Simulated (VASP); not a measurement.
# TaN (Fm-3m) in VASP: single point with LDA

Aim: the single point of TaN with LDA.

All numbers are computed with VASP 6.6.1; they aren't measurements. Logs are shortened: lines on timing, memory, paths and dates and some standing lists are left out, and cuts for length are marked.

## 1. The cell of the first run

Symmetry: Fm-3m, No. 225, cubic system. Conventional cell: a = 4.390 Å, b = 4.390 Å, c = 4.390 Å, α = 90.00°, β = 90.00°, γ = 90.00°. Ta (site symmetry m-3m) has 6 N at 2.19 Å within 2.9 Å. Within 2.9 Å of N (site symmetry m-3m) lie 6 Ta at 2.19 Å.

## 2. Single point, LDA

Contents of INCAR:

```
SYSTEM = TaN
ALGO     = Normal         ! electronic algorithm
EDIFF    = 1E-6           ! SCF threshold, eV
ENCUT    = 700            ! plane-wave cutoff, eV
GGA_COMPAT= .False.      
ISIF     = 2              ! what is computed and relaxed
ISMEAR   = 0              ! smearing method
LASPH    = .True.         ! aspherical terms in the spheres
LCHARG   = .False.        ! write CHGCAR
LREAL    = .False.        ! projectors in reciprocal space
LWAVE    = .False.        ! write WAVECAR
NBANDS   = 16             ! bands
NELM     = 120            ! most SCF steps
PREC     = Accurate       ! precision mode
SIGMA    = 0.1            ! smearing width, eV
```

Contents of KPOINTS:

```
k-points
0
Gamma
  8 8 8
  0 0 0
```

Contents of POSCAR:

```
TaN
1.0
    0.0000000000      2.1950000000      2.1950000000
    2.1950000000      0.0000000000      2.1950000000
    2.1950000000      2.1950000000      0.0000000000
Ta N
1 1
Direct
    0.0000000000      0.0000000000      0.0000000000
    0.5000000000      0.5000000000      0.5000000000
```

Potentials or basis: VASP PAW LDA potentials, release 64 (Ta_sv_GW, N).

Command:

```bash
cat potpaw_LDA.64/Ta_sv_GW/POTCAR potpaw_LDA.64/N/POTCAR > POTCAR
mpirun -np 1 vasp_std > vasp.out
```

OUTCAR:

```text
SYSTEM = TaN
   EDIFF = 1E-6
   ENCUT = 700
   ISIF = 2
   ISMEAR = 0
   LASPH = .True.
   LREAL = .False.
   NELM = 120
   PREC = Accurate

 ion  position               nearest neighbor table
   1  0.000  0.000  0.000-   2 2.19   2 2.19   2 2.19   2 2.19   2 2.19   2 2.19
   2  0.500  0.500  0.500-   1 2.19   1 2.19   1 2.19   1 2.19   1 2.19   1 2.19

  LATTYP: Found a face centered cubic cell.
 ALAT       =     4.3900000000

  Lattice vectors:

 A1 = (   0.0000000000,   2.1950000000,   2.1950000000)
 A2 = (   2.1950000000,   0.0000000000,   2.1950000000)
 A3 = (   2.1950000000,   2.1950000000,   0.0000000000)

Analysis of symmetry for initial positions (statically):
=====================================================================
 Subroutine PRICEL returns:
 Original cell was already a primitive cell.

 Routine SETGRP: Setting up the symmetry group for a
 face centered cubic supercell.

 Subroutine GETGRP returns: Found 48 space group operations
 (whereof 48 operations were pure point group operations)
 out of a pool of 48 trial point group operations.

The static configuration has the point symmetry O_h .

Analysis of symmetry for dynamics (positions and initial velocities):
=====================================================================
 Subroutine PRICEL returns:
 Original cell was already a primitive cell.

 Routine SETGRP: Setting up the symmetry group for a
 face centered cubic supercell.

 Subroutine GETGRP returns: Found 48 space group operations
 (whereof 48 operations were pure point group operations)
 out of a pool of 48 trial point group operations.

The dynamic configuration has the point symmetry O_h .

 Subroutine INISYM returns: Found 48 space group operations
 (whereof 48 operations are pure point group operations),
 and found     1 'primitive' translations

----------------------------------------------------------------------------------------

                                     Primitive cell

  volume of cell :      21.1511

  direct lattice vectors                    reciprocal lattice vectors
     0.000000000  2.195000000  2.195000000    -0.227790433  0.227790433  0.227790433
     2.195000000  0.000000000  2.195000000     0.227790433 -0.227790433  0.227790433
     2.195000000  2.195000000  0.000000000     0.227790433  0.227790433 -0.227790433

  length of vectors
     3.104198769  3.104198769  3.104198769     0.394544603  0.394544603  0.394544603

  position of ions in fractional coordinates (direct lattice)
[... 79 lines left out ...]
   EDIFF  = 0.1E-05   stopping-criterion for ELM
   LREAL  =      F    real-space projection
   EDIFFG = 0.1E-04   stopping-criterion for IOM
   NSW    =      0    number of steps for IOM
   IBRION =     -1    ionic relax: 0-MD 1-quasi-New 2-CG
   NFREE  =      0    steps in history (QN), initial steepest desc. (CG)
   ISIF   =      2    stress and relaxation
   ISYM   =      2    0-nonsym 1-usesym 2-fastsym
   POTIM  = 0.5000    time-step for ionic-motion
   TEBEG  =    0.0;   TEEND  =   0.0 temperature during run
   PSTRESS=    0.0 pullay stress
   NELECT =      18.0000    total number of electrons
   NUPDOWN=      -1.0000    fix difference up-down
   EMIN   =  10.00;   EMAX   =-10.00  energy-range for DOS
   EFERMI =   0.00;   METHOD = LEGACY
   ISMEAR =     0;   SIGMA  =   0.10  broadening in eV -4-tet -1-fermi 0-gaus
   EFERMI_NEDOS =   21; number of points for ismear=-14 and -15
   IALGO  =     38    algorithm
   IMIX   =      4    mixing-type and parameters
     AMIX     =   0.40;   BMIX     =  1.00
     AMIX_MAG =   1.60;   BMIX_MAG =  1.00
  volume/ion in A,a.u.               =      10.58        71.37
  Fermi-wavevector in a.u.,A,eV,Ry     =   1.551391  2.931703 32.746674  2.406813
  Thomas-Fermi vector in A             =   2.655917
   LORBIT       =      0    0 simple, 1 ext, 2 COOP (PROOUT), +10 PAW based schemes
   GGA     = CA    functional components
   LHFCALC =     F    Hartree Fock is set to
   AEXX    =    0.0000 exact exchange contribution
   IVDW    =     0    specifies the selected vdW correction
   LEPSILON=     F    determine dielectric tensor
   LRPA    =     F    only Hartree local field effects (RPA)
 non-spin polarized calculation
 Gauss-broadening in eV      SIGMA  =   0.10
  energy-cutoff  :      700.00
  volume of cell :       21.15
 maximum number of plane-waves:       905
   NGX = 13   NGY = 13   NGZ = 13

 number of electron      18.0000000 magnetization

 Free energy of the ion-electron system (eV)
  ---------------------------------------------------
  ext. energy  EPLUGINS =         0.00000000
  ---------------------------------------------------
  free energy    TOTEN  =       -26.63393272 eV

  energy without entropy =      -26.63070947  energy(sigma->0) =      -26.63232109

 E-fermi :  13.6165     XC(G=0): -14.0917

 val. band max:       13.5783410516   @ k =   0.0000   0.0000   0.0000
 cond. band min:      13.7830935801   @ k =  -0.3750   0.2500   0.1250
 fundamental gap:      0.2047525285
 Fermi energy:        13.6165237708

 k-point     1 :       0.0000    0.0000    0.0000
  band No.  band energies     occupation
      1     -55.5364      2.00000
      2     -21.9572      2.00000
      3     -21.9572      2.00000
      4     -21.9572      2.00000
      5      -5.0611      2.00000
      6       9.7898      2.00000
[... 433 lines left out ...]
      3     -22.2695      2.00000
      4     -22.1196      2.00000
      5      -2.5542      2.00000
      6       4.4285      2.00000
[... 8 lines left out ...]
     15      23.8212      0.00000
     16      26.6508      0.00000

 [... further k-points ...]

------------------------ aborting loop because EDIFF is reached ----------------------------------------

  FORCE on cell =-STRESS in cart. coord.  units (eV):
  Direction    XX          YY          ZZ          XY          YZ          ZX
  --------------------------------------------------------------------------------------
  -------------------------------------------------------------------------------------
  Total       -1.1855210     -1.1855210     -1.1855210      0.0000000      0.0000000      0.0000000
  in kB      -89.8020564    -89.8020564    -89.8020564      0.0000000      0.0000000      0.0000000
  external PRESSURE =     -89.8020564 kB  Pullay stress =       0.0000000 kB

 VOLUME and BASIS-vectors are now :
 -----------------------------------------------------------------------------
  energy-cutoff  :      700.00
  volume of cell :       21.15
      direct lattice vectors                 reciprocal lattice vectors
     0.000000000  2.195000000  2.195000000    -0.227790433  0.227790433  0.227790433
     2.195000000  0.000000000  2.195000000     0.227790433 -0.227790433  0.227790433
     2.195000000  2.195000000  0.000000000     0.227790433  0.227790433 -0.227790433

 POSITION                                       TOTAL-FORCE (eV/Angst)
 -----------------------------------------------------------------------------------
      0.00000      0.00000      0.00000        -0.000000      0.000000      0.000000
      2.19500      2.19500      2.19500         0.000000     -0.000000     -0.000000
 -----------------------------------------------------------------------------------
    total drift:                                0.000000      0.000000      0.000000

  FREE ENERGIE OF THE ION-ELECTRON SYSTEM (eV)
  ---------------------------------------------------
  free  energy   TOTEN  =       -26.6339327153 eV

  energy  without entropy=      -26.6307094725  energy(sigma->0) =      -26.63232109
```

stdout:

```text
POSCAR found type information on POSCAR TaN
 POSCAR found :  2 types and       2 ions
 scaLAPACK will be used
 LDA part: xc-table for (Slater(with rela. corr.)+CA(PZ))
 , standard interpolation
 POSCAR, INCAR and KPOINTS ok, starting setup
 FFT: planning ... GRIDC
 FFT: planning ... GRID_SOFT
 FFT: planning ... GRID
 WAVECAR not read
 entering main loop
```

Run time: 32 s. Hardware: 1 thread of AMD EPYC 7R43 (Zen 3), shared host; peak memory 0.12 GiB.

Results:

* Free energy: -26.6339 eV
* Pressure: -9.0 GPa
* Band gap on the k mesh: zero (bands 9 and 10 overlap by 4.04 eV)

Caveat: the cell stands under tension; spin-orbit coupling is left out, which moves the levels of the heavy elements.

The gap in the log of VASP goes by the Fermi energy; the results here count the filled bands.